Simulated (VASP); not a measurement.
# CoC (Pm-3m) in VASP: single point with PBE

Aim: the single point of CoC with PBE.

Program: VASP 6.6.1. These are calculated values, not measurements. Logs are shortened: lines on timing, memory, paths and dates and some standing lists are left out, and cuts for length are marked.

## 1. The cell of the first run

Symmetry: Pm-3m, No. 221, cubic system. Conventional cell: a = 2.569 Å, b = 2.569 Å, c = 2.569 Å, α = 90.00°, β = 90.00°, γ = 90.00°. Co (site symmetry m-3m) has 8 C at 2.22 Å and 6 Co at 2.57 Å within 2.9 Å. Within 2.9 Å of C (site symmetry m-3m) lie 8 Co at 2.22 Å and 6 C at 2.57 Å.

## 2. Single point, PBE, collinear spin, antiferromagnetic start

File INCAR:

```
SYSTEM = CoC
ALGO     = Normal         ! electronic algorithm
EDIFF    = 1E-6           ! SCF threshold, eV
ENCUT    = 600            ! plane-wave cutoff, eV
GGA      = PE             ! functional
GGA_COMPAT= .False.      
ISIF     = 2              ! what is computed and relaxed
ISMEAR   = -1             ! smearing method
ISPIN    = 2              ! spin polarisation
LASPH    = .True.         ! aspherical terms in the spheres
LCHARG   = .True.         ! write CHGCAR
LELF     = .True.         ! ELF
LMAXMIX  = 4              ! l up to which the mixer works
LORBIT   = 11             ! projections on sites
LREAL    = .False.        ! projectors in reciprocal space
LVHAR    = .True.       
LWAVE    = .False.        ! write WAVECAR
MAGMOM   = 3 -3 0 0       ! initial moments
NBANDS   = 25             ! bands
NELM     = 200            ! most SCF steps
PREC     = Accurate       ! precision mode
SIGMA    = 0.05           ! smearing width, eV
```

File KPOINTS:

```
k-points
0
Gamma
  3 3 2
  0 0 0
```

File POSCAR:

```
CoC
1.0
    2.5690000000      0.0000000000      0.0000000000
    0.0000000000      2.5690000000      0.0000000000
    0.0000000000      0.0000000000      5.1380000000
Co C
2 2
Direct
    0.0000000000      0.0000000000      0.0000000000
    0.0000000000      0.0000000000      0.5000000000
    0.5000000000      0.5000000000      0.2500000000
    0.5000000000      0.5000000000      0.7500000000
```

Potentials or basis: VASP PAW PBE potentials, release 64 (Co, C).

On the command line:

```console
$ cat potpaw_PBE.64/Co/POTCAR potpaw_PBE.64/C/POTCAR > POTCAR
$ mpirun -np 1 vasp_std > vasp.out
```

OUTCAR:

```text
SYSTEM = CoC
   EDIFF = 1E-6
   ENCUT = 600
   GGA = PE
   ISIF = 2
   ISMEAR = -1
   ISPIN = 2
   LASPH = .True.
   LORBIT = 11
   LREAL = .False.
   NELM = 200
   PREC = Accurate

 ion  position               nearest neighbor table
   1  0.000  0.000  0.000-   3 2.22   4 2.22   3 2.22   4 2.22   3 2.22   4 2.22   3 2.22   4 2.22
                             2 2.57   2 2.57
   2  0.000  0.000  0.500-   3 2.22   4 2.22   3 2.22   4 2.22   3 2.22   4 2.22   3 2.22   4 2.22
                             1 2.57   1 2.57
   3  0.500  0.500  0.250-   1 2.22   2 2.22   1 2.22   2 2.22   1 2.22   2 2.22   1 2.22   2 2.22

   4  0.500  0.500  0.750-   1 2.22   2 2.22   1 2.22   2 2.22   1 2.22   2 2.22   1 2.22   2 2.22

  LATTYP: Found a simple tetragonal cell.
 ALAT       =     2.5690000000
 C/A-ratio  =     2.0000000000

  Lattice vectors:

 A1 = (   2.5690000000,   0.0000000000,   0.0000000000)
 A2 = (   0.0000000000,   2.5690000000,   0.0000000000)
 A3 = (   0.0000000000,   0.0000000000,   5.1380000000)

Analysis of symmetry for initial positions (statically):
=====================================================================
 Subroutine PRICEL returns following result:

  LATTYP: Found a simple cubic cell.
 ALAT       =     2.5690000000
[... 12 lines left out ...]
 Subroutine GETGRP returns: Found 16 space group operations
 (whereof 16 operations were pure point group operations)
 out of a pool of 16 trial point group operations.

The static configuration has the point symmetry D_4h.

Analysis of symmetry for dynamics (positions and initial velocities):
=====================================================================
 Subroutine PRICEL returns following result:

  LATTYP: Found a simple cubic cell.
 ALAT       =     2.5690000000
[... 12 lines left out ...]
 Subroutine GETGRP returns: Found 16 space group operations
 (whereof 16 operations were pure point group operations)
 out of a pool of 16 trial point group operations.

The dynamic configuration has the point symmetry D_4h.

Analysis of structural, dynamic, and magnetic symmetry:
=====================================================================
 Subroutine PRICEL returns following result:

  LATTYP: Found a simple cubic cell.
 ALAT       =     2.5690000000
[... 12 lines left out ...]
 Subroutine GETGRP returns: Found 16 space group operations
 (whereof 16 operations were pure point group operations)
 out of a pool of 16 trial point group operations.

The overall configuration has the point symmetry D_4h.

 Subroutine INISYM returns: Found 16 space group operations
 (whereof 16 operations are pure point group operations),
 and found     2 'primitive' translations
[... 104 lines left out ...]
   IVDW    =     0    specifies the selected vdW correction
   LEPSILON=     F    determine dielectric tensor
   LRPA    =     F    only Hartree local field effects (RPA)
 spin polarized calculation
  energy-cutoff  :      600.00
  volume of cell :       33.91
 maximum number of plane-waves:      1173
 NGX is ok and might be reduce to    24

 number of electron      26.0000001 magnetization      -0.0000000

 number of electron      26.0000001 magnetization       0.0000000

 Free energy of the ion-electron system (eV)
  ---------------------------------------------------
  ext. energy  EPLUGINS =         0.00000000
  ---------------------------------------------------
  free energy    TOTEN  =       -27.76223637 eV

  energy without entropy =      -27.75086872  energy(sigma->0) =      -27.75655254

 E-fermi :  10.1243     XC(G=0): -13.4601

 val. band max:       10.0905109856   @ k =   0.0000   0.0000   0.5000
 cond. band min:      10.2537976291   @ k =   0.0000   0.0000   0.0000
 fundamental gap:      0.1632866435
 Fermi energy:        10.1242884035

 spin component 1

 k-point     1 :       0.0000    0.0000    0.0000
  band No.  band energies     occupation
      1      -4.9730      1.00000
      2      -1.6070      1.00000
      3       1.7918      1.00000
      4       6.3094      1.00000
      5       6.5366      1.00000
      6       7.2452      1.00000
[... 157 lines left out ...]
     24      22.5014      0.00000
     25      31.2161      0.00000
 Fermi energy:        10.1242884035

 spin component 2

 k-point     1 :       0.0000    0.0000    0.0000
  band No.  band energies     occupation
      1      -4.9730      1.00000
      2      -1.6070      1.00000
      3       1.7918      1.00000
      4       6.3094      1.00000
      5       6.5366      1.00000
      6       7.2452      1.00000
[... 157 lines left out ...]
     24      22.5014      0.00000
     25      31.2033      0.00000

------------------------ aborting loop because EDIFF is reached ----------------------------------------

  FORCE on cell =-STRESS in cart. coord.  units (eV):
  Direction    XX          YY          ZZ          XY          YZ          ZX
  --------------------------------------------------------------------------------------
  -------------------------------------------------------------------------------------
  Total       -4.1629589     -4.1629589     -4.1343719      0.0000000      0.0000000      0.0000000
  in kB     -196.6936748   -196.6936748   -195.3429820      0.0000000      0.0000000      0.0000000
  external PRESSURE =    -196.2434439 kB  Pullay stress =       0.0000000 kB

 VOLUME and BASIS-vectors are now :
 -----------------------------------------------------------------------------
  energy-cutoff  :      600.00
  volume of cell :       33.91
      direct lattice vectors                 reciprocal lattice vectors
     2.569000000  0.000000000  0.000000000     0.389256520  0.000000000  0.000000000
     0.000000000  2.569000000  0.000000000     0.000000000  0.389256520  0.000000000
     0.000000000  0.000000000  5.138000000     0.000000000  0.000000000  0.194628260

 POSITION                                       TOTAL-FORCE (eV/Angst)
 -----------------------------------------------------------------------------------
      0.00000      0.00000      0.00000         0.000000      0.000000      0.000000
      0.00000      0.00000      2.56900         0.000000      0.000000     -0.000000
      1.28450      1.28450      1.28450         0.000000      0.000000      0.000000
      1.28450      1.28450      3.85350         0.000000      0.000000      0.000000
 -----------------------------------------------------------------------------------
    total drift:                                0.000000     -0.000000      0.000000

  FREE ENERGIE OF THE ION-ELECTRON SYSTEM (eV)
  ---------------------------------------------------
  free  energy   TOTEN  =       -27.7622363654 eV

  energy  without entropy=      -27.7508687178  energy(sigma->0) =      -27.75655254

 total charge

# of ion       s       p       d       tot
------------------------------------------
    1        0.393   0.524   7.362   8.279
    2        0.393   0.524   7.362   8.279
    3        0.948   1.236   0.000   2.184
    4        0.948   1.236   0.000   2.184
--------------------------------------------------
tot          2.682   3.520  14.724  20.925

 magnetization (x)

# of ion       s       p       d       tot
------------------------------------------
    1        0.004  -0.010   0.752   0.746
    2       -0.004   0.010  -0.752  -0.746
    3        0.000   0.000   0.000   0.000
    4        0.000   0.000   0.000   0.000
--------------------------------------------------
tot          0.000   0.000   0.000   0.000
```

OSZICAR:

```text
N       E                     dE             d eps       ncg     rms          rms(c)
DAV:   1     0.164796834704E+03    0.16480E+03   -0.12583E+04   624   0.141E+03
DAV:   2    -0.200850634140E+02   -0.18488E+03   -0.16875E+03   609   0.289E+02
DAV:   3    -0.344711863517E+02   -0.14386E+02   -0.13498E+02   738   0.862E+01
DAV:   4    -0.348536711377E+02   -0.38248E+00   -0.38146E+00   665   0.139E+01
DAV:   5    -0.348649635040E+02   -0.11292E-01   -0.11291E-01   814   0.233E+00    0.280E+01
DAV:   6    -0.528075806913E+02   -0.17943E+02   -0.13628E+02   716   0.163E+02    0.521E+01
DAV:   7    -0.278265209183E+02    0.24981E+02   -0.52627E+01   740   0.106E+02    0.654E+00
DAV:   8    -0.277410058875E+02    0.85515E-01   -0.24125E+00   831   0.170E+01    0.259E+00
DAV:   9    -0.277643475948E+02   -0.23342E-01   -0.43078E-01   819   0.513E+00    0.953E-01
DAV:  10    -0.277634441744E+02    0.90342E-03   -0.16550E-02   695   0.112E+00    0.373E-01
DAV:  11    -0.277625602309E+02    0.88394E-03   -0.15375E-03   786   0.406E-01    0.242E-01
DAV:  12    -0.277622490483E+02    0.31118E-03   -0.90547E-04   892   0.251E-01    0.744E-02
DAV:  13    -0.277622554671E+02   -0.64188E-05   -0.11250E-04   827   0.111E-01    0.604E-02
DAV:  14    -0.277622403158E+02    0.15151E-04   -0.24981E-05   754   0.474E-02    0.278E-02
DAV:  15    -0.277622365377E+02    0.37782E-05   -0.13420E-05   786   0.306E-02    0.974E-03
DAV:  16    -0.277622363654E+02    0.17225E-06   -0.76305E-07   346   0.724E-03
   1 F= -.27762236E+02 E0= -.27756553E+02  d E =-.113676E-01  mag=     0.0000
```

Wall time 24 s (1 thread of Intel Xeon 8481C, shared host); peak memory 0.18 GiB.

What came out:

```
Free energy                                           : -27.7622 eV
Pressure                                              : -19.6 GPa
Band gap on the k mesh                                : zero (filled and empty bands overlap)
Net moment                                            : 0.00 μB per cell
Site moments                                          : Co +0.75, -0.75; C +0.00 μB
Valence electrons inside the program's atomic spheres : Co 8.28; C 2.18
```

Caveat: the k points lie up to 0.82 Å⁻¹ apart, too coarse for converged energies and pressures of a metal; the antiferromagnetic order is the one typed at the start, and another may lie lower.

The gap in the log of VASP goes by the Fermi energy; the results here count the filled bands.